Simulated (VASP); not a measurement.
# Ag (Fm-3m) in VASP: further runs

Ag is run at these levels: PBE; tasks: single point, relaxation of cell and atoms.

Everything below comes from runs of VASP 6.6.1. Logs are shortened: lines on timing, memory, paths and dates and some standing lists are left out, and cuts for length are marked.

**1. The cell of the first run**

It takes space group Fm-3m (No. 225, cubic). The conventional cell has a = 4.147 Å, b = 4.147 Å, c = 4.147 Å, α = 90.00°, β = 90.00°, γ = 90.00°. Ag (site symmetry m-3m) has 12 Ag at 2.93 Å within 3.9 Å.

**2. Single point, PBE**

INCAR reads:

```
SYSTEM = Ag
ALGO = Normal ; EDIFF = 1E-6
ENCUT = 520 ; GGA = PE
ISIF = 2 ; ISMEAR = 0
LASPH = .TRUE. ; LCHARG = .FALSE.
LREAL = .FALSE. ; LWAVE = .FALSE.
NBANDS = 12 ; NELM = 80
PREC = Accurate ; SIGMA = 0.1
```

KPOINTS reads:

```
k-points
0
G
  18 18 18
  0 0 0
```

POSCAR reads:

```
Ag
1.0
    0.0000000000      2.0735892913      2.0735892913
    2.0735892913      0.0000000000      2.0735892913
    2.0735892913      2.0735892913      0.0000000000
Ag
1
Direct
    0.0000000000      0.0000000000      0.0000000000
```

Potentials or basis: VASP PAW PBE potentials, release 64 (Ag).

The run is started by

```
$ cat potpaw_PBE.64/Ag/POTCAR > POTCAR
$ mpirun -np 1 vasp_std > vasp.out
```

OUTCAR:

```text
SYSTEM = Ag
   EDIFF = 1E-6
   ENCUT = 520
   GGA = PE
   ISIF = 2
   ISMEAR = 0
   LASPH = .TRUE.
   LREAL = .FALSE.
   NELM = 80
   PREC = Accurate

 ion  position               nearest neighbor table
   1  0.000  0.000  0.000-

  LATTYP: Found a face centered cubic cell.
 ALAT       =     4.1471785826

  Lattice vectors:

 A1 = (   0.0000000000,   2.0735892913,   2.0735892913)
 A2 = (   2.0735892913,   0.0000000000,   2.0735892913)
 A3 = (   2.0735892913,   2.0735892913,   0.0000000000)

Analysis of symmetry for initial positions (statically):
=====================================================================
 Subroutine PRICEL returns:
 Original cell was already a primitive cell.

 Routine SETGRP: Setting up the symmetry group for a
 face centered cubic supercell.

 Subroutine GETGRP returns: Found 48 space group operations
 (whereof 48 operations were pure point group operations)
 out of a pool of 48 trial point group operations.

The static configuration has the point symmetry O_h .

Analysis of symmetry for dynamics (positions and initial velocities):
=====================================================================
 Subroutine PRICEL returns:
 Original cell was already a primitive cell.

 Routine SETGRP: Setting up the symmetry group for a
 face centered cubic supercell.

 Subroutine GETGRP returns: Found 48 space group operations
 (whereof 48 operations were pure point group operations)
 out of a pool of 48 trial point group operations.

The dynamic configuration has the point symmetry O_h .

 Subroutine INISYM returns: Found 48 space group operations
 (whereof 48 operations are pure point group operations),
 and found     1 'primitive' translations

----------------------------------------------------------------------------------------

                                     Primitive cell

  volume of cell :      17.8319

  direct lattice vectors                    reciprocal lattice vectors
     0.000000000  2.073589291  2.073589291    -0.241127788  0.241127788  0.241127788
     2.073589291  0.000000000  2.073589291     0.241127788 -0.241127788  0.241127788
     2.073589291  2.073589291  0.000000000     0.241127788  0.241127788 -0.241127788

  length of vectors
     2.932498099  2.932498099  2.932498099     0.417645581  0.417645581  0.417645581

  position of ions in fractional coordinates (direct lattice)
     0.000000000  0.000000000  0.000000000

  ion indices of the primitive-cell ions
   primitive index   ion index
                 1           1

----------------------------------------------------------------------------------------

 KPOINTS: k-points

Automatic generation of k-mesh.
 Grid dimensions read from file:
 generate k-points for:   18   18   18

 Generating k-lattice:

  Cartesian coordinates                     Fractional coordinates (reciprocal lattice)
    -0.013395988  0.013395988  0.013395988     0.055555556  0.000000000  0.000000000
     0.013395988 -0.013395988  0.013395988     0.000000000  0.055555556  0.000000000
     0.013395988  0.013395988 -0.013395988     0.000000000  0.000000000  0.055555556

  Length of vectors
     0.023202532  0.023202532  0.023202532

  Shift w.r.t. Gamma in fractional coordinates (k-lattice)
     0.000000000  0.000000000  0.000000000

 Subroutine IBZKPT returns following result:
 ===========================================

 Found    195 irreducible k-points:

 Following reciprocal coordinates:
            Coordinates               Weight
  0.000000  0.000000  0.000000      1.000000
  0.055556  0.000000  0.000000      8.000000
  0.111111  0.000000  0.000000      8.000000
  0.166667  0.000000  0.000000      8.000000
  0.222222  0.000000  0.000000      8.000000
  0.277778  0.000000  0.000000      8.000000
[... 16 lines left out ...]
 -0.277778  0.055556  0.000000     24.000000
 -0.222222  0.055556  0.000000     24.000000
 [... further k-points ...]
   k-points           NKPTS =    195   k-points in BZ     NKDIM =    195   number of bands    NBANDS=     12
   number of dos      NEDOS =    301   number of ions     NIONS =      1
   total plane-waves  NPLWV =  13824
   dimension x,y,z NGX =    24 NGY =   24 NGZ =   24
   dimension x,y,z NGXF=    48 NGYF=   48 NGZF=   48
   ions per type =               1
   NGX,Y,Z   is equivalent  to a cutoff of  13.61, 13.61, 13.61 a.u.
   NGXF,Y,Z  is equivalent  to a cutoff of  27.21, 27.21, 27.21 a.u.
 SYSTEM =  Ag
   PREC   = accura    normal or accurate (medium, high low for compatibility)
   ISTART =      0    job   : 0-new  1-cont  2-samecut
   ICHARG =      2    charge: 1-file 2-atom 10-const
   ISPIN  =      1    spin polarized calculation?
   LNONCOLLINEAR =      F non collinear calculations
   LSORBIT =      F    spin-orbit coupling
   LASPH  =      T    aspherical Exc in radial PAW
   ENCUT  =  520.0 eV  38.22 Ry    6.18 a.u.   5.45  5.45  5.45*2*pi/ulx,y,z
   NELM   =     80;   NELMIN=  2; NELMDL= -5     # of ELM steps
   EDIFF  = 0.1E-05   stopping-criterion for ELM
   LREAL  =      F    real-space projection
   EDIFFG = 0.1E-04   stopping-criterion for IOM
   NSW    =      0    number of steps for IOM
   IBRION =     -1    ionic relax: 0-MD 1-quasi-New 2-CG
   NFREE  =      0    steps in history (QN), initial steepest desc. (CG)
   ISIF   =      2    stress and relaxation
   ISYM   =      2    0-nonsym 1-usesym 2-fastsym
   POTIM  = 0.5000    time-step for ionic-motion
   TEBEG  =    0.0;   TEEND  =   0.0 temperature during run
   PSTRESS=    0.0 pullay stress
   NELECT =      11.0000    total number of electrons
   NUPDOWN=      -1.0000    fix difference up-down
   EMIN   =  10.00;   EMAX   =-10.00  energy-range for DOS
   EFERMI =   0.00;   METHOD = LEGACY
   ISMEAR =     0;   SIGMA  =   0.10  broadening in eV -4-tet -1-fermi 0-gaus
   EFERMI_NEDOS =   21; number of points for ismear=-14 and -15
   IALGO  =     38    algorithm
   IMIX   =      4    mixing-type and parameters
     AMIX     =   0.40;   BMIX     =  1.00
     AMIX_MAG =   1.60;   BMIX_MAG =  1.00
  volume/ion in A,a.u.               =      17.83       120.34
  Fermi-wavevector in a.u.,A,eV,Ry     =   1.393605  2.633531 26.424344  1.942135
  Thomas-Fermi vector in A             =   2.517235
   LORBIT       =      0    0 simple, 1 ext, 2 COOP (PROOUT), +10 PAW based schemes
   GGA     = PE    functional components
   LHFCALC =     F    Hartree Fock is set to
   AEXX    =    0.0000 exact exchange contribution
   IVDW    =     0    specifies the selected vdW correction
   LEPSILON=     F    determine dielectric tensor
   LRPA    =     F    only Hartree local field effects (RPA)
 non-spin polarized calculation
 Gauss-broadening in eV      SIGMA  =   0.10
  energy-cutoff  :      520.00
  volume of cell :       17.83
 maximum number of plane-waves:       531
 NGX is ok and might be reduce to    24

 number of electron      11.0000000 magnetization

 Free energy of the ion-electron system (eV)
  ---------------------------------------------------
  ext. energy  EPLUGINS =         0.00000000
  ---------------------------------------------------
  free energy    TOTEN  =        -2.72080517 eV

  energy without entropy =       -2.71971981  energy(sigma->0) =       -2.72026249

 E-fermi :   7.7913     XC(G=0): -11.9442

 val. band max:        7.7608323239   @ k =   0.5000   0.1667   0.0556
 cond. band min:       7.9008747730   @ k =   0.5000   0.3333   0.1111
 fundamental gap:      0.1400424491
 Fermi energy:         7.7913411304

 k-point     1 :       0.0000    0.0000    0.0000
  band No.  band energies     occupation
      1       0.3784      2.00000
      2       3.1732      2.00000
      3       3.1732      2.00000
      4       3.1732      2.00000
      5       4.1277      2.00000
      6       4.1277      2.00000
      7      23.7431      0.00000
      8      27.0561      0.00000
      9      27.0561      0.00000
     10      27.0561      0.00000
     11      31.7567      0.00000
     12      32.6194      0.00000

 k-point     2 :       0.0556    0.0000    0.0000
  band No.  band energies     occupation
      1       0.4717      2.00000
      2       3.1528      2.00000
      3       3.1983      2.00000
      4       3.1983      2.00000
      5       4.1183      2.00000
      6       4.1183      2.00000
      7      23.7480      0.00000
      8      26.2149      0.00000
      9      27.0813      0.00000
     10      27.0813      0.00000
     11      31.7675      0.00000
     12      32.5327      0.00000

 k-point     3 :       0.1111    0.0000    0.0000
  band No.  band energies     occupation
      1       0.7415      2.00000
      2       3.1056      2.00000
      3       3.2636      2.00000
      4       3.2636      2.00000
      5       4.0998      2.00000
      6       4.0998      2.00000
      7      23.3893      0.00000
      8      24.8998      0.00000
      9      27.1354      0.00000
     10      27.1354      0.00000
     11      30.9472      0.00000
     12      32.2076      0.00000

 k-point     4 :       0.1667    0.0000    0.0000
  band No.  band energies     occupation
      1       1.1456      2.00000
      2       3.0852      2.00000
      3       3.3362      2.00000
      4       3.3362      2.00000
      5       4.1045      2.00000
      6       4.1045      2.00000
      7      21.7663      0.00000
      8      24.5637      0.00000
      9      27.1539      0.00000
     10      27.1539      0.00000
     11      30.2615      0.00000
     12      31.6050      0.00000

 k-point     5 :       0.2222    0.0000    0.0000
  band No.  band energies     occupation
      1       1.5612      2.00000
      2       3.2275      2.00000
      3       3.3675      2.00000
      4       3.3675      2.00000
      5       4.1774      2.00000
      6       4.1774      2.00000
      7      19.6907      0.00000
      8      24.4114      0.00000
      9      27.0369      0.00000
     10      27.0369      0.00000
     11      30.1019      0.00000
     12      30.9263      0.00000

 k-point     6 :       0.2778    0.0000    0.0000
  band No.  band energies     occupation
      1       1.7871      2.00000
      2       3.3390      2.00000
      3       3.3390      2.00000
      4       3.7439      2.00000
      5       4.3290      2.00000
      6       4.3290      2.00000
      7      17.5695      0.00000
      8      24.0815      0.00000
      9      26.7056      0.00000
     10      26.7056      0.00000
     11      30.4245      0.00000
     12      30.4245      0.00000

 k-point     7 :       0.3333    0.0000    0.0000
  band No.  band energies     occupation
      1       1.8119      2.00000
      2       3.2776      2.00000
      3       3.2776      2.00000
      4       4.5183      2.00000
      5       4.5183      2.00000
      6       4.6449      2.00000
      7      15.5068      0.00000
      8      23.6666      0.00000
      9      26.2108      0.00000
     10      26.2108      0.00000
     11      30.1684      0.00000
     12      30.1684      0.00000

 k-point     8 :       0.3889    0.0000    0.0000
  band No.  band energies     occupation
      1       1.7646      2.00000
      2       3.2148      2.00000
      3       3.2148      2.00000
      4       4.6950      2.00000
      5       4.6950      2.00000
      6       5.7717      2.00000
      7      13.5843      0.00000
      8      23.2989      0.00000
      9      25.7135      0.00000
     10      25.7135      0.00000
     11      30.0737      0.00000
     12      30.0737      0.00000
[... 166 lines left out ...]
 k-point    20 :      -0.4444    0.0556    0.0000
  band No.  band energies     occupation
      1       1.7598      2.00000
      2       3.1344      2.00000
      3       3.1985      2.00000
      4       4.6983      2.00000
      5       4.8078      2.00000
      6       7.4835      1.99999
      7      11.5887      0.00000
      8      22.8800      0.00000
      9      24.5356      0.00000
     10      25.2157      0.00000
     11      30.2474      0.00000
     12      30.4976      0.00000

 k-point    21 :      -0.3889    0.0556    0.0000
  band No.  band energies     occupation
      1       1.8008      2.00000
      2       3.1762      2.00000
      3       3.2295      2.00000
      4       4.5935      2.00000
      5       4.6691      2.00000
      6       6.4324      2.00000
      7      13.0477      0.00000
      8      22.9985      0.00000
      9      24.6214      0.00000
     10      25.8530      0.00000
     11      30.0907      0.00000
     12      30.4353      0.00000

 k-point    22 :      -0.3333    0.0556    0.0000
  band No.  band energies     occupation
      1       1.8571      2.00000
      2       3.2386      2.00000
      3       3.2862      2.00000
      4       4.3202      2.00000
      5       4.4750      2.00000
      6       5.3975      2.00000
      7      14.9044      0.00000
      8      23.2243      0.00000
      9      24.9553      0.00000
     10      26.7242      0.00000
     11      29.9216      0.00000
     12      30.1626      0.00000

 k-point    23 :      -0.2778    0.0556    0.0000
  band No.  band energies     occupation
      1       1.8765      2.00000
      2       3.2970      2.00000
      3       3.3535      2.00000
      4       3.7992      2.00000
      5       4.2636      2.00000
      6       4.7499      2.00000
      7      16.9331      0.00000
      8      23.5122      0.00000
      9      25.4690      0.00000
     10      27.7195      0.00000
     11      29.6398      0.00000
     12      29.7951      0.00000

 k-point    24 :      -0.2222    0.0556    0.0000
  band No.  band energies     occupation
      1       1.7387      2.00000
      2       3.1983      2.00000
      3       3.4006      2.00000
      4       3.4276      2.00000
      5       4.0869      2.00000
      6       4.4296      2.00000
      7      19.0452      0.00000
      8      23.8002      0.00000
      9      26.0131      0.00000
     10      28.4122      0.00000
     11      29.1642      0.00000
     12      30.0696      0.00000

 [... further k-points ...]
[... 5 lines left out ...]
  --------------------------------------------------------------------------------------
  -------------------------------------------------------------------------------------
  Total       -0.0122995     -0.0122995     -0.0122995      0.0000000      0.0000000     -0.0000000
  in kB       -1.1050996     -1.1050996     -1.1050996      0.0000000      0.0000000     -0.0000000
  external PRESSURE =      -1.1050996 kB  Pullay stress =       0.0000000 kB

 VOLUME and BASIS-vectors are now :
 -----------------------------------------------------------------------------
  energy-cutoff  :      520.00
  volume of cell :       17.83
      direct lattice vectors                 reciprocal lattice vectors
     0.000000000  2.073589291  2.073589291    -0.241127788  0.241127788  0.241127788
     2.073589291  0.000000000  2.073589291     0.241127788 -0.241127788  0.241127788
     2.073589291  2.073589291  0.000000000     0.241127788  0.241127788 -0.241127788

 POSITION                                       TOTAL-FORCE (eV/Angst)
 -----------------------------------------------------------------------------------
      0.00000      0.00000      0.00000         0.000000      0.000000      0.000000
 -----------------------------------------------------------------------------------
    total drift:                               -0.000000      0.000000      0.000000

  FREE ENERGIE OF THE ION-ELECTRON SYSTEM (eV)
  ---------------------------------------------------
  free  energy   TOTEN  =        -2.7208051665 eV

  energy  without entropy=       -2.7197198099  energy(sigma->0) =       -2.72026249
```

Wall time 10 s (1 thread of Intel Xeon 6975P-C (Granite Rapids), shared host); peak memory 0.17 GiB.

Results:

```
Free energy            : -2.7208 eV
Pressure               : -0.1 GPa
Band gap on the k mesh : zero (an odd number of electrons rules out a gap without spin polarisation)
```

(Part 1 of 3 ends here.)

The gap in the log of VASP goes by the Fermi energy; the results here count the filled bands.